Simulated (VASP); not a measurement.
# In2B3 (R-3m) in VASP: single point with PBE

Aim: the single point of In2B3 with PBE.

Everything below comes from runs of VASP 6.6.1. Logs are shortened: lines on timing, memory, paths and dates and some standing lists are left out, and cuts for length are marked.

## 1. The cell of the first run

It takes space group R-3m (No. 166, trigonal). Conventional cell: a = 3.249 Å, b = 3.249 Å, c = 22.590 Å, α = 90.00°, β = 90.00°, γ = 120.00°. In (site symmetry 3m) has 6 B at 2.28 to 2.41 Å within 3.0 Å. Within 3.4 Å of B (site symmetry -3m) lie 6 In at 2.41 Å and 12 B at 3.25 to 3.37 Å. B (site symmetry 3m) has 3 In at 2.28 Å and 3 B at 2.70 Å within 3.0 Å.

## 2. Single point, PBE

INCAR reads:

```
SYSTEM = In2B3
ALGO = Normal ; EDIFF = 1E-6
ENCUT = 500 ; GGA = PE
GGA_COMPAT = .FALSE. ; ISIF = 2
ISMEAR = 0 ; LASPH = .TRUE.
LCHARG = .FALSE. ; LREAL = .FALSE.
LWAVE = .FALSE. ; NBANDS = 26
NELM = 120 ; PREC = Accurate
SIGMA = 0.1
```

KPOINTS reads:

```
k-points
0
G
  6 6 6
  0 0 0
```

POSCAR reads:

```
In2B3
1.0
    1.6243991988      0.9378473147      7.5299142718
   -1.6243991988      0.9378473147      7.5299142718
    0.0000000000     -1.8756946293      7.5299142718
In B
2 3
Direct
    0.4000000000      0.4000000000      0.4000000000
    0.6000000000      0.6000000000      0.6000000000
    0.0000000000      0.0000000000      0.0000000000
    0.2095000000      0.2095000000      0.2095000000
    0.7905000000      0.7905000000      0.7905000000
```

Potentials or basis: VASP PAW PBE potentials, release 64 (In_d, B).

Started as:

```bash
cat potpaw_PBE.64/In_d/POTCAR potpaw_PBE.64/B/POTCAR > POTCAR
mpirun -np 1 vasp_std > vasp.out
```

OUTCAR:

```text
SYSTEM = In2B3
   EDIFF = 1E-6
   ENCUT = 500
   GGA = PE
   ISIF = 2
   ISMEAR = 0
   LASPH = .TRUE.
   LREAL = .FALSE.
   NELM = 120
   PREC = Accurate

 ion  position               nearest neighbor table
   1  0.400  0.400  0.400-   5 2.28   5 2.28   5 2.28   3 2.41   3 2.41   3 2.41   2 3.55   2 3.55
                             2 3.55
   2  0.600  0.600  0.600-   4 2.28   4 2.28   4 2.28   3 2.41   3 2.41   3 2.41   1 3.55   1 3.55
                             1 3.55
   3  0.000  0.000  0.000-   2 2.41   1 2.41   2 2.41   2 2.41   1 2.41   1 2.41
   4  0.209  0.209  0.209-   2 2.28   2 2.28   2 2.28
   5  0.791  0.791  0.791-   1 2.28   1 2.28   1 2.28

  LATTYP: Found a trigonal (rhomboedric) cell.
 ALAT       =     7.7600154177
 COS(alpha) =     0.9123624232

  Lattice vectors:

 A1 = (   1.6243991988,   0.9378473147,   7.5299142718)
 A2 = (  -1.6243991988,   0.9378473147,   7.5299142718)
 A3 = (   0.0000000000,  -1.8756946293,   7.5299142718)

Analysis of symmetry for initial positions (statically):
=====================================================================
 Subroutine PRICEL returns:
 Original cell was already a primitive cell.

 Routine SETGRP: Setting up the symmetry group for a
 trigonal (rhombohedral) supercell.

 Subroutine GETGRP returns: Found 12 space group operations
 (whereof 12 operations were pure point group operations)
 out of a pool of 12 trial point group operations.

The static configuration has the point symmetry D_3d.

Analysis of symmetry for dynamics (positions and initial velocities):
=====================================================================
 Subroutine PRICEL returns:
 Original cell was already a primitive cell.

 Routine SETGRP: Setting up the symmetry group for a
 trigonal (rhombohedral) supercell.

 Subroutine GETGRP returns: Found 12 space group operations
 (whereof 12 operations were pure point group operations)
 out of a pool of 12 trial point group operations.

The dynamic configuration has the point symmetry D_3d.

 Subroutine INISYM returns: Found 12 space group operations
 (whereof 12 operations are pure point group operations),
 and found     1 'primitive' translations

----------------------------------------------------------------------------------------

                                     Primitive cell

  volume of cell :      68.8282

  direct lattice vectors                    reciprocal lattice vectors
     1.624399199  0.937847315  7.529914272     0.307806111  0.177711941  0.044267879
    -1.624399199  0.937847315  7.529914272    -0.307806111  0.177711941  0.044267879
     0.000000000 -1.875694629  7.529914272     0.000000000 -0.355423882  0.044267879

  length of vectors
     7.760015418  7.760015418  7.760015418     0.358170045  0.358170045  0.358170045

  position of ions in fractional coordinates (direct lattice)
     0.400000000  0.400000000  0.400000000
     0.600000000  0.600000000  0.600000000
     0.000000000  0.000000000  0.000000000
     0.209500000  0.209500000  0.209500000
     0.790500000  0.790500000  0.790500000

  ion indices of the primitive-cell ions
   primitive index   ion index
                 1           1
                 2           2
                 3           3
                 4           4
                 5           5

----------------------------------------------------------------------------------------

 KPOINTS: k-points

Automatic generation of k-mesh.
 Grid dimensions read from file:
 generate k-points for:    6    6    6

 Generating k-lattice:

  Cartesian coordinates                     Fractional coordinates (reciprocal lattice)
     0.051301018  0.029618657  0.007377980     0.166666667  0.000000000  0.000000000
    -0.051301018  0.029618657  0.007377980     0.000000000  0.166666667  0.000000000
     0.000000000 -0.059237314  0.007377980     0.000000000  0.000000000  0.166666667

  Length of vectors
     0.059695007  0.059695007  0.059695007

  Shift w.r.t. Gamma in fractional coordinates (k-lattice)
     0.000000000  0.000000000  0.000000000

 Subroutine IBZKPT returns following result:
 ===========================================

 Found     32 irreducible k-points:

 Following reciprocal coordinates:
            Coordinates               Weight
  0.000000  0.000000  0.000000      1.000000
  0.166667  0.000000  0.000000      6.000000
  0.333333  0.000000  0.000000      6.000000
  0.500000  0.000000  0.000000      3.000000
  0.166667  0.166667  0.000000      6.000000
  0.333333  0.166667  0.000000     12.000000
[... 16 lines left out ...]
  0.500000  0.500000  0.166667      6.000000
 -0.333333  0.500000  0.166667     12.000000
 [... further k-points ...]
   k-points           NKPTS =     32   k-points in BZ     NKDIM =     32   number of bands    NBANDS=     26
   number of dos      NEDOS =    301   number of ions     NIONS =      5
   total plane-waves  NPLWV = 216000
   dimension x,y,z NGX =    60 NGY =   60 NGZ =   60
   dimension x,y,z NGXF=   120 NGYF=  120 NGZF=  120
   ions per type =               2   3
   NGX,Y,Z   is equivalent  to a cutoff of  12.85, 12.85, 12.85 a.u.
   NGXF,Y,Z  is equivalent  to a cutoff of  25.71, 25.71, 25.71 a.u.
 SYSTEM =  In2B3
   PREC   = accura    normal or accurate (medium, high low for compatibility)
   ISTART =      0    job   : 0-new  1-cont  2-samecut
   ICHARG =      2    charge: 1-file 2-atom 10-const
   ISPIN  =      1    spin polarized calculation?
   LNONCOLLINEAR =      F non collinear calculations
   LSORBIT =      F    spin-orbit coupling
   LASPH  =      T    aspherical Exc in radial PAW
   ENCUT  =  500.0 eV  36.75 Ry    6.06 a.u.  14.15 14.15 14.15*2*pi/ulx,y,z
   NELM   =    120;   NELMIN=  2; NELMDL= -5     # of ELM steps
   EDIFF  = 0.1E-05   stopping-criterion for ELM
   LREAL  =      F    real-space projection
   EDIFFG = 0.1E-04   stopping-criterion for IOM
   NSW    =      0    number of steps for IOM
   IBRION =     -1    ionic relax: 0-MD 1-quasi-New 2-CG
   NFREE  =      0    steps in history (QN), initial steepest desc. (CG)
   ISIF   =      2    stress and relaxation
   ISYM   =      2    0-nonsym 1-usesym 2-fastsym
   POTIM  = 0.5000    time-step for ionic-motion
   TEBEG  =    0.0;   TEEND  =   0.0 temperature during run
   PSTRESS=    0.0 pullay stress
   NELECT =      35.0000    total number of electrons
   NUPDOWN=      -1.0000    fix difference up-down
   EMIN   =  10.00;   EMAX   =-10.00  energy-range for DOS
   EFERMI =   0.00;   METHOD = LEGACY
   ISMEAR =     0;   SIGMA  =   0.10  broadening in eV -4-tet -1-fermi 0-gaus
   EFERMI_NEDOS =   21; number of points for ismear=-14 and -15
   IALGO  =     38    algorithm
   IMIX   =      4    mixing-type and parameters
     AMIX     =   0.40;   BMIX     =  1.00
     AMIX_MAG =   1.60;   BMIX_MAG =  1.00
  volume/ion in A,a.u.               =      13.77        92.90
  Fermi-wavevector in a.u.,A,eV,Ry     =   1.306699  2.469302 23.231423  1.707461
  Thomas-Fermi vector in A             =   2.437483
   LORBIT       =      0    0 simple, 1 ext, 2 COOP (PROOUT), +10 PAW based schemes
   GGA     = PE    functional components
   LHFCALC =     F    Hartree Fock is set to
   AEXX    =    0.0000 exact exchange contribution
   IVDW    =     0    specifies the selected vdW correction
   LEPSILON=     F    determine dielectric tensor
   LRPA    =     F    only Hartree local field effects (RPA)
 non-spin polarized calculation
 Gauss-broadening in eV      SIGMA  =   0.10
  energy-cutoff  :      500.00
  volume of cell :       68.83
 maximum number of plane-waves:      1762
 NGX is ok and might be reduce to    60

 number of electron      35.0000008 magnetization

 Free energy of the ion-electron system (eV)
  ---------------------------------------------------
  ext. energy  EPLUGINS =         0.00000000
  ---------------------------------------------------
  free energy    TOTEN  =       -16.22217682 eV

  energy without entropy =      -16.20531020  energy(sigma->0) =      -16.21374351

 E-fermi :   7.6592     XC(G=0): -11.2327

 val. band max:        7.6580814552   @ k =  -0.3333   0.3333   0.0000
 cond. band min:       7.6664178698   @ k =   0.5000   0.3333   0.3333
 fundamental gap:      0.0083364146
 Fermi energy:         7.6592043459

 k-point     1 :       0.0000    0.0000    0.0000
  band No.  band energies     occupation
      1      -6.9234      2.00000
      2      -6.9234      2.00000
      3      -6.8910      2.00000
      4      -6.8665      2.00000
      5      -6.8651      2.00000
      6      -6.8651      2.00000
[... 18 lines left out ...]
     25      16.5547      0.00000
     26      16.5624      0.00000

 k-point     2 :       0.1667    0.0000    0.0000
  band No.  band energies     occupation
      1      -7.0218      2.00000
      2      -6.9472      2.00000
      3      -6.8401      2.00000
      4      -6.8016      2.00000
      5      -6.7818      2.00000
      6      -6.7802      2.00000
[... 18 lines left out ...]
     25      16.7604      0.00000
     26      17.0298      0.00000

 k-point     3 :       0.3333    0.0000    0.0000
  band No.  band energies     occupation
      1      -7.2334      2.00000
      2      -7.1142      2.00000
      3      -6.8871      2.00000
      4      -6.8037      2.00000
      5      -6.7814      2.00000
      6      -6.6868      2.00000
[... 18 lines left out ...]
     25      15.4707      0.00000
     26      16.5337      0.00000

 k-point     4 :       0.5000    0.0000    0.0000
  band No.  band energies     occupation
      1      -7.3385      2.00000
      2      -7.1987      2.00000
      3      -6.9462      2.00000
      4      -6.8652      2.00000
      5      -6.7978      2.00000
      6      -6.6753      2.00000
[... 18 lines left out ...]
     25      14.9944      0.00000
     26      16.2967      0.00000

 k-point     5 :       0.1667    0.1667    0.0000
  band No.  band energies     occupation
      1      -7.0217      2.00000
      2      -6.9470      2.00000
      3      -6.8397      2.00000
      4      -6.8045      2.00000
      5      -6.7809      2.00000
      6      -6.7771      2.00000
[... 18 lines left out ...]
     25      16.4643      0.00000
     26      17.1111      0.00000

 k-point     6 :       0.3333    0.1667    0.0000
  band No.  band energies     occupation
      1      -7.1114      2.00000
      2      -7.0240      2.00000
      3      -6.8157      2.00000
      4      -6.8087      2.00000
      5      -6.7874      2.00000
      6      -6.7816      2.00000
[... 427 lines left out ...]
 k-point    21 :      -0.3333    0.3333    0.1667
  band No.  band energies     occupation
      1      -7.2220      2.00000
      2      -7.1042      2.00000
      3      -6.8844      2.00000
      4      -6.8558      2.00000
      5      -6.8025      2.00000
      6      -6.7478      2.00000
[... 18 lines left out ...]
     25      16.0615      0.00000
     26      16.2345      0.00000

 k-point    22 :      -0.1667    0.3333    0.1667
  band No.  band energies     occupation
      1      -7.2225      2.00000
      2      -7.1034      2.00000
      3      -6.8847      2.00000
      4      -6.8508      2.00000
      5      -6.8058      2.00000
      6      -6.7469      2.00000
[... 18 lines left out ...]
     25      16.0815      0.00000
     26      16.3144      0.00000

 k-point    23 :       0.5000    0.5000    0.1667
  band No.  band energies     occupation
      1      -7.2266      2.00000
      2      -7.1198      2.00000
      3      -6.8842      2.00000
      4      -6.8134      2.00000
      5      -6.7846      2.00000
      6      -6.6843      2.00000
[... 18 lines left out ...]
     25      15.6397      0.00000
     26      15.8772      0.00000

 k-point    24 :      -0.3333    0.5000    0.1667
  band No.  band energies     occupation
      1      -7.2174      2.00000
      2      -7.1080      2.00000
      3      -6.8872      2.00000
      4      -6.8543      2.00000
      5      -6.8058      2.00000
      6      -6.7450      2.00000
[... 18 lines left out ...]
     25      15.7220      0.00000
     26      16.1598      0.00000

 [... further k-points ...]
[... 5 lines left out ...]
  --------------------------------------------------------------------------------------
  -------------------------------------------------------------------------------------
  Total        7.5469774      7.5469774      2.3183422      0.0000000      0.0000000      0.0000000
  in kB      175.6780255    175.6780255     53.9662114      0.0000000      0.0000000      0.0000000
  external PRESSURE =     135.1074208 kB  Pullay stress =       0.0000000 kB

 VOLUME and BASIS-vectors are now :
 -----------------------------------------------------------------------------
  energy-cutoff  :      500.00
  volume of cell :       68.83
      direct lattice vectors                 reciprocal lattice vectors
     1.624399199  0.937847315  7.529914272     0.307806111  0.177711941  0.044267879
    -1.624399199  0.937847315  7.529914272    -0.307806111  0.177711941  0.044267879
     0.000000000 -1.875694629  7.529914272     0.000000000 -0.355423882  0.044267879

 POSITION                                       TOTAL-FORCE (eV/Angst)
 -----------------------------------------------------------------------------------
      0.00000      0.00000      9.03590         0.000000     -0.000000     -0.423820
      0.00000      0.00000     13.55385         0.000000      0.000000      0.423820
      0.00000      0.00000      0.00000         0.000000     -0.000000      0.000000
      0.00000      0.00000      4.73255         0.000000     -0.000000     -3.145581
      0.00000      0.00000     17.85719         0.000000      0.000000      3.145581
 -----------------------------------------------------------------------------------
    total drift:                                0.000000     -0.000000      0.000000

  FREE ENERGIE OF THE ION-ELECTRON SYSTEM (eV)
  ---------------------------------------------------
  free  energy   TOTEN  =       -16.2221768185 eV

  energy  without entropy=      -16.2053101954  energy(sigma->0) =      -16.21374351
```

Wall time 2.7 min (1 thread of Intel Xeon 8481C, shared host); peak memory 0.49 GiB.

Results:

```
Free energy            : -16.2222 eV
Pressure               : 13.5 GPa
Largest force          : 3.146 eV/Å
Band gap on the k mesh : zero (an odd number of electrons rules out a gap without spin polarisation)
```

Forces on the atoms (eV/Å):
```
In   0.000  0.000 -0.424
In   0.000  0.000  0.424
B    0.000  0.000  0.000
B    0.000  0.000 -3.146
B    0.000  0.000  3.146
```

Stress tensor (GPa, compression positive):
```
17.57  0.00  0.00
 0.00 17.57  0.00
 0.00  0.00  5.40
```

Caveat: the k points lie up to 0.38 Å⁻¹ apart, too coarse for converged energies and pressures of a metal; spin-orbit coupling is left out, which moves the levels of the heavy elements; an odd number of electrons without spin polarisation forces a metal; a magnetic or distorted state may lie lower.
